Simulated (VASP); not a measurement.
# BaZrO3 (Pm-3m) in VASP: relaxation of the atoms with r2SCAN

Aim: the relaxation of the atoms of BaZrO3 with r2SCAN.

All numbers are computed with VASP 6.6.1; they aren't measurements. Logs are shortened: lines on timing, memory, paths and dates and some standing lists are left out, and cuts for length are marked.

### Step 1. The cell of the first run

The structure is cubic, space group Pm-3m (No. 221). The conventional cell has a = 4.205 Å, b = 4.205 Å, c = 4.205 Å, α = 90.00°, β = 90.00°, γ = 90.00°. Ba (site symmetry m-3m) has 12 O at 2.97 Å and 8 Zr at 3.64 Å within 3.9 Å. Zr (site symmetry m-3m) has 6 O at 2.10 Å within 2.8 Å. O (site symmetry 4/mmm) has 2 Zr at 2.10 Å within 2.8 Å.

### Step 2. Relaxation of the atoms, r2SCAN

File POSCAR:

```
BaZrO3
1.0
    4.2049109300      0.0000000000      0.0000000000
    0.0000000000      4.2049109300      0.0000000000
    0.0000000000      0.0000000000      4.2049109300
Ba Zr O
1 1 3
Direct
    0.0000000000      0.0000000000      0.0000000000
    0.5000000000      0.5000000000      0.5000000000
    0.0000000000      0.5000000000      0.5000000000
    0.5000000000      0.0000000000      0.5000000000
    0.5000000000      0.5000000000      0.0000000000
```

File INCAR.step1:

```
ALGO = Normal ; EDIFF = 1E-4
ENCUT = 520 ; GGA = PE
ISMEAR = -1 ; LASPH = True
LCHARG = False ; LREAL = False
LWAVE = True ; NELM = 80
PREC = Accurate ; SIGMA = 0.02
```

File INCAR.step2:

```
ALGO = Normal ; EDIFF = 1E-6
EDIFFG = -0.01 ; ENCUT = 520
IBRION = 2 ; ISIF = 2
ISMEAR = -1 ; ISTART = 1
LASPH = True ; LCHARG = False
LMIXTAU = True ; LREAL = False
LWAVE = False ; METAGGA = R2SCAN
NELM = 80 ; NSW = 50
PREC = Accurate ; SIGMA = 0.02
```

File KPOINTS:

```
k-points
0
Gamma
  8 8 8
```

Potentials or basis: VASP PAW PBE potentials, release 64 (Ba_sv, Zr_sv, O).

The run is started by

```bash
cat potpaw_PBE.64/Ba_sv/POTCAR potpaw_PBE.64/Zr_sv/POTCAR potpaw_PBE.64/O/POTCAR > POTCAR
cp INCAR.step1 INCAR
mpirun -np 1 vasp_std > vasp.out
cp INCAR.step2 INCAR
mpirun -np 1 vasp_std > vasp.out
```

OUTCAR:

```text
EDIFF = 1E-6
   EDIFFG = -0.01
   ENCUT = 520
   IBRION = 2
   ISIF = 2
   ISMEAR = -1
   ISTART = 1
   LASPH = True
   LREAL = False
   METAGGA = R2SCAN
   NELM = 80
   NSW = 50
   PREC = Accurate

 ion  position               nearest neighbor table
   1  0.000  0.000  0.000-   3 2.97   4 2.97   5 2.97   3 2.97   4 2.97   3 2.97   5 2.97   3 2.97
                             4 2.97   5 2.97   4 2.97   5 2.97   2 3.64   2 3.64   2 3.64   2 3.64
   2  0.500  0.500  0.500-   3 2.10   4 2.10   5 2.10   5 2.10   4 2.10   3 2.10   1 3.64   1 3.64
                             1 3.64   1 3.64   1 3.64   1 3.64   1 3.64   1 3.64
   3  0.000  0.500  0.500-   2 2.10   2 2.10   1 2.97   1 2.97   1 2.97   1 2.97
   4  0.500  0.000  0.500-   2 2.10   2 2.10   1 2.97   1 2.97   1 2.97   1 2.97
   5  0.500  0.500  0.000-   2 2.10   2 2.10   1 2.97   1 2.97   1 2.97   1 2.97

  LATTYP: Found a simple cubic cell.
 ALAT       =     4.2049109300

  Lattice vectors:

 A1 = (   4.2049109300,   0.0000000000,   0.0000000000)
 A2 = (   0.0000000000,   4.2049109300,   0.0000000000)
 A3 = (   0.0000000000,   0.0000000000,   4.2049109300)

Analysis of symmetry for initial positions (statically):
=====================================================================
 Subroutine PRICEL returns:
 Original cell was already a primitive cell.

 Routine SETGRP: Setting up the symmetry group for a
 simple cubic supercell.

 Subroutine GETGRP returns: Found 48 space group operations
 (whereof 48 operations were pure point group operations)
 out of a pool of 48 trial point group operations.

The static configuration has the point symmetry O_h .

Analysis of symmetry for dynamics (positions and initial velocities):
=====================================================================
 Subroutine PRICEL returns:
 Original cell was already a primitive cell.

 Routine SETGRP: Setting up the symmetry group for a
 simple cubic supercell.

 Subroutine GETGRP returns: Found 48 space group operations
 (whereof 48 operations were pure point group operations)
 out of a pool of 48 trial point group operations.

The dynamic configuration has the point symmetry O_h .

 Subroutine INISYM returns: Found 48 space group operations
 (whereof 48 operations are pure point group operations),
 and found     1 'primitive' translations

----------------------------------------------------------------------------------------

                                     Primitive cell

  volume of cell :      74.3482

  direct lattice vectors                    reciprocal lattice vectors
     4.204910930  0.000000000  0.000000000     0.237817166  0.000000000  0.000000000
     0.000000000  4.204910930  0.000000000     0.000000000  0.237817166  0.000000000
     0.000000000  0.000000000  4.204910930     0.000000000  0.000000000  0.237817166

  length of vectors
     4.204910930  4.204910930  4.204910930     0.237817166  0.237817166  0.237817166

  position of ions in fractional coordinates (direct lattice)
     0.000000000  0.000000000  0.000000000
     0.500000000  0.500000000  0.500000000
     0.000000000  0.500000000  0.500000000
     0.500000000  0.000000000  0.500000000
     0.500000000  0.500000000  0.000000000

  ion indices of the primitive-cell ions
   primitive index   ion index
                 1           1
                 2           2
                 3           3
                 4           4
                 5           5

----------------------------------------------------------------------------------------

 KPOINTS: k-points

Automatic generation of k-mesh.
 Grid dimensions read from file:
 generate k-points for:    8    8    8

 Generating k-lattice:

  Cartesian coordinates                     Fractional coordinates (reciprocal lattice)
     0.029727146  0.000000000  0.000000000     0.125000000  0.000000000  0.000000000
     0.000000000  0.029727146  0.000000000     0.000000000  0.125000000  0.000000000
     0.000000000  0.000000000  0.029727146     0.000000000  0.000000000  0.125000000

  Length of vectors
     0.029727146  0.029727146  0.029727146

  Shift w.r.t. Gamma in fractional coordinates (k-lattice)
     0.000000000  0.000000000  0.000000000

 Subroutine IBZKPT returns following result:
 ===========================================

 Found     35 irreducible k-points:

 Following reciprocal coordinates:
            Coordinates               Weight
  0.000000  0.000000  0.000000      1.000000
  0.125000  0.000000  0.000000      6.000000
  0.250000  0.000000  0.000000      6.000000
  0.375000  0.000000  0.000000      6.000000
  0.500000  0.000000  0.000000      3.000000
  0.125000  0.125000  0.000000     12.000000
[... 16 lines left out ...]
  0.375000  0.375000  0.125000     24.000000
  0.500000  0.375000  0.125000     24.000000
 [... further k-points ...]
   k-points           NKPTS =     35   k-points in BZ     NKDIM =     35   number of bands    NBANDS=     24
   number of dos      NEDOS =    301   number of ions     NIONS =      5
   total plane-waves  NPLWV =  32768
   dimension x,y,z NGX =    32 NGY =   32 NGZ =   32
   dimension x,y,z NGXF=    64 NGYF=   64 NGZF=   64
   ions per type =               1   1   3
   NGX,Y,Z   is equivalent  to a cutoff of  12.65, 12.65, 12.65 a.u.
   NGXF,Y,Z  is equivalent  to a cutoff of  25.30, 25.30, 25.30 a.u.
 SYSTEM =  unknown system
   PREC   = accura    normal or accurate (medium, high low for compatibility)
   ISTART =      1    job   : 0-new  1-cont  2-samecut
   ICHARG =      0    charge: 1-file 2-atom 10-const
   ISPIN  =      1    spin polarized calculation?
   LNONCOLLINEAR =      F non collinear calculations
   LSORBIT =      F    spin-orbit coupling
   LASPH  =      T    aspherical Exc in radial PAW
   ENCUT  =  520.0 eV  38.22 Ry    6.18 a.u.   7.82  7.82  7.82*2*pi/ulx,y,z
   NELM   =     80;   NELMIN=  2; NELMDL=  0     # of ELM steps
   EDIFF  = 0.1E-05   stopping-criterion for ELM
   LREAL  =      F    real-space projection
   EDIFFG = -.1E-01   stopping-criterion for IOM
   NSW    =     50    number of steps for IOM
   IBRION =      2    ionic relax: 0-MD 1-quasi-New 2-CG
   NFREE  =      1    steps in history (QN), initial steepest desc. (CG)
   ISIF   =      2    stress and relaxation
   ISYM   =      2    0-nonsym 1-usesym 2-fastsym
   POTIM  = 0.5000    time-step for ionic-motion
   TEBEG  =    0.0;   TEEND  =   0.0 temperature during run
   PSTRESS=    0.0 pullay stress
   NELECT =      40.0000    total number of electrons
   NUPDOWN=      -1.0000    fix difference up-down
   EMIN   =  10.00;   EMAX   =-10.00  energy-range for DOS
   EFERMI =   0.00;   METHOD = LEGACY
   ISMEAR =    -1;   SIGMA  =   0.02  broadening in eV -4-tet -1-fermi 0-gaus
   EFERMI_NEDOS =   21; number of points for ismear=-14 and -15
   IALGO  =     38    algorithm
   IMIX   =      4    mixing-type and parameters
     AMIX     =   0.40;   BMIX     =  1.00
     AMIX_MAG =   1.60;   BMIX_MAG =  1.00
  volume/ion in A,a.u.               =      14.87       100.35
  Fermi-wavevector in a.u.,A,eV,Ry     =   1.331490  2.516152 24.121314  1.772867
  Thomas-Fermi vector in A             =   2.460497
   LORBIT       =      0    0 simple, 1 ext, 2 COOP (PROOUT), +10 PAW based schemes
   METAGGA = R2SCAN    functional components
   LHFCALC =     F    Hartree Fock is set to
   AEXX    =    0.0000 exact exchange contribution
   IVDW    =     0    specifies the selected vdW correction
   LEPSILON=     F    determine dielectric tensor
   LRPA    =     F    only Hartree local field effects (RPA)
 conjugate gradient relaxation of ions
 non-spin polarized calculation
  energy-cutoff  :      520.00
  volume of cell :       74.35
 maximum number of plane-waves:      2021
 NGX is ok and might be reduce to    32
   NGX = 15   NGY = 15   NGZ = 15

 number of electron      39.9999994 magnetization

 Free energy of the ion-electron system (eV)
  ---------------------------------------------------
  ext. energy  EPLUGINS =         0.00000000
  ---------------------------------------------------
  free energy    TOTEN  =       -85.10574574 eV

  energy without entropy =      -85.10574574  energy(sigma->0) =      -85.10574574

 E-fermi :   3.9761     XC(G=0): -11.3379

 val. band max:        3.4160361272   @ k =   0.5000   0.5000   0.5000
 cond. band min:       7.0953487376   @ k =   0.0000   0.0000   0.0000
 fundamental gap:      3.6793126104
 Fermi energy:         3.9760993191

 k-point     1 :       0.0000    0.0000    0.0000
  band No.  band energies     occupation
      1     -45.1570      2.00000
      2     -22.6119      2.00000
      3     -22.5870      2.00000
      4     -22.5870      2.00000
      5     -22.5870      2.00000
      6     -13.9101      2.00000
[... 16 lines left out ...]
     23       7.0954      0.00000
     24       8.5708      0.00000

 k-point     2 :       0.1250    0.0000    0.0000
  band No.  band energies     occupation
      1     -45.1565      2.00000
      2     -22.7065      2.00000
      3     -22.5860      2.00000
      4     -22.5860      2.00000
      5     -22.5249      2.00000
      6     -13.9029      2.00000
[... 16 lines left out ...]
     23       7.4430      0.00000
     24       8.8307      0.00000

 k-point     3 :       0.2500    0.0000    0.0000
  band No.  band energies     occupation
      1     -45.1552      2.00000
      2     -22.8320      2.00000
      3     -22.5836      2.00000
      4     -22.5836      2.00000
      5     -22.4749      2.00000
      6     -13.9578      2.00000
[... 16 lines left out ...]
     23       8.2726      0.00000
     24       9.4296      0.00000
[... 514 lines left out ...]
 k-point    23 :       0.3750    0.3750    0.1250
  band No.  band energies     occupation
      1     -45.1503      2.00000
      2     -22.8499      2.00000
      3     -22.8160      2.00000
      4     -22.6190      2.00000
      5     -22.4873      2.00000
      6     -13.6604      2.00000
[... 16 lines left out ...]
     23       9.8800      0.00000
     24      10.9757      0.00000

 k-point    24 :       0.5000    0.3750    0.1250
  band No.  band energies     occupation
      1     -45.1498      2.00000
      2     -22.8720      2.00000
      3     -22.8153      2.00000
      4     -22.6170      2.00000
      5     -22.4990      2.00000
      6     -13.6466      2.00000
[... 16 lines left out ...]
     23      10.2122      0.00000
     24      10.7079      0.00000

 [... further k-points ...]

------------------------ aborting loop because EDIFF is reached ----------------------------------------

  FORCE on cell =-STRESS in cart. coord.  units (eV):
  Direction    XX          YY          ZZ          XY          YZ          ZX
  --------------------------------------------------------------------------------------
  -------------------------------------------------------------------------------------
  Total        0.4883251      0.4883251      0.4883251      0.0000000      0.0000000      0.0000000
  in kB       10.5232349     10.5232349     10.5232349      0.0000000      0.0000000      0.0000000
  external PRESSURE =      10.5232349 kB  Pullay stress =       0.0000000 kB

 VOLUME and BASIS-vectors are now :
 -----------------------------------------------------------------------------
  energy-cutoff  :      520.00
  volume of cell :       74.35
      direct lattice vectors                 reciprocal lattice vectors
     4.204910930  0.000000000  0.000000000     0.237817166  0.000000000  0.000000000
     0.000000000  4.204910930  0.000000000     0.000000000  0.237817166  0.000000000
     0.000000000  0.000000000  4.204910930     0.000000000  0.000000000  0.237817166

 POSITION                                       TOTAL-FORCE (eV/Angst)
 -----------------------------------------------------------------------------------
      0.00000      0.00000      0.00000         0.000000      0.000000      0.000000
      2.10246      2.10246      2.10246         0.000000      0.000000      0.000000
      0.00000      2.10246      2.10246         0.000000      0.000000      0.000000
      2.10246      0.00000      2.10246         0.000000      0.000000      0.000000
      2.10246      2.10246      0.00000         0.000000      0.000000      0.000000
 -----------------------------------------------------------------------------------
    total drift:                                0.000000     -0.000000     -0.000000

  FREE ENERGIE OF THE ION-ELECTRON SYSTEM (eV)
  ---------------------------------------------------
  free  energy   TOTEN  =       -85.1057457410 eV

  energy  without entropy=      -85.1057457410  energy(sigma->0) =      -85.10574574

 reached required accuracy - stopping structural energy minimisation
```

Run time: 4.6 min. Hardware: 1 thread of Oxide Virtual Turin-like, shared host; peak memory 0.19 GiB.

What came out:

- Free energy: -85.1057 eV
- Pressure after relaxing: 1.1 GPa
- Band gap on the k mesh: 3.68 eV (least direct gap 3.93 eV)

Final structure:
```
Ba Zr O
1.0
     4.20491    0.00000    0.00000
     0.00000    4.20491    0.00000
     0.00000    0.00000    4.20491
Ba Zr O
1 1 3
Cartesian
  0.0000 0.0000 0.0000
  2.1025 2.1025 2.1025
  0.0000 2.1025 2.1025
  2.1025 0.0000 2.1025
  2.1025 2.1025 0.0000
```

Levels at points of the mesh, in eV from the valence-band top:
```tsv
k point	band 18	band 19	band 20	band 21	band 22	band 23
(0.00, 0.00, 0.00)	-0.25	-0.25	-0.25	3.68	3.68	3.68
(0.50, 0.00, 0.00)	-1.66	-0.50	-0.50	4.11	6.16	6.16
(0.50, 0.50, 0.00)	-0.94	-0.85	-0.07	6.13	6.13	6.93
(0.50, 0.50, 0.50)	0.00	0.00	0.00	6.58	6.58	6.58
```

Caveat: the relaxation stopped at its first step, so nothing moved; the PAW data sets were made with another functional, which shifts forces and pressure a little; spin-orbit coupling is left out, which moves the levels of the heavy elements. A k mesh can miss the band edges.
